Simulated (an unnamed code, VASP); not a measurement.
Two plane-wave programs on Mg3Sb2

```xyz
5
Lattice="4.5820 0.0000 0.0000 -2.2910 3.9681 0.0000 0.0000 0.0000 7.2440" Properties=species:S:1:pos:R:3 pbc="T T T"
Mg    0.0000    2.6454    4.5637
Mg    2.2910    1.3227    2.6803
Mg    0.0000    0.0000    0.0000
Sb    0.0000    2.6454    1.7023
Sb    2.2910    1.3227    5.5417
```

Alike in both runs: task relaxation of cell and atoms; functional PBEsol; k mesh 12 × 12 × 6; occupations gaussian, width 0.01 eV; no spin polarisation.

|  | VASP | unnamed code |
| --- | --- | --- |
| version | VASP 6.6.1 | unnamed code |
| potentials or method | VASP PAW PBE potentials, release 64 (Mg, Sb) | scalar-relativistic, plane waves, PAW |
| plane-wave cutoff (eV) | 600 | 420 |
| valence electrons in the cell | 16 | 60 |

The unnamed code gave:

| Item | Value |
| --- | --- |
| gap on the k mesh at the Fermi level, each at its own relaxed structure (eV) | 0.11 |
| relaxed volume (Å³/atom) | 25.78 |
| relaxed length of the cell vector where the two differ most in proportion (Å) | 4.552 |

What did VASP give for the same quantities?

gap on the k mesh at the Fermi level, each at its own relaxed structure (eV): 0.09; relaxed volume (Å³/atom): 25.83; relaxed length of the cell vector where the two differ most in proportion (Å): 4.555.

VASP's potentials were made for PBE, not for PBEsol. VASP's potentials hold 16 valence electrons a cell and the unnamed code's 60, so a difference there can come from the potentials and not from the codes.

Spin-orbit coupling is off throughout.

Time and hardware:

|  | VASP | unnamed code |
| --- | --- | --- |
| wall time | not given | 82 s |
| run on | 1 core | 2 threads |
| processor | virtual AMD Turin | Arm Neoverse V1 |
| launch command | `mpirun -np 1 vasp_std > vasp.out` | `dft run input.yaml --threads 2 --pin off --max-ram 7168MiB --backend cpu --events-out ev --progress --plain --runs-dir out` |

Each run was timed once on a host shared with other jobs, which can slow it. The unnamed code's time covers its whole relaxation, of 5 steps. The unnamed code was a development build.
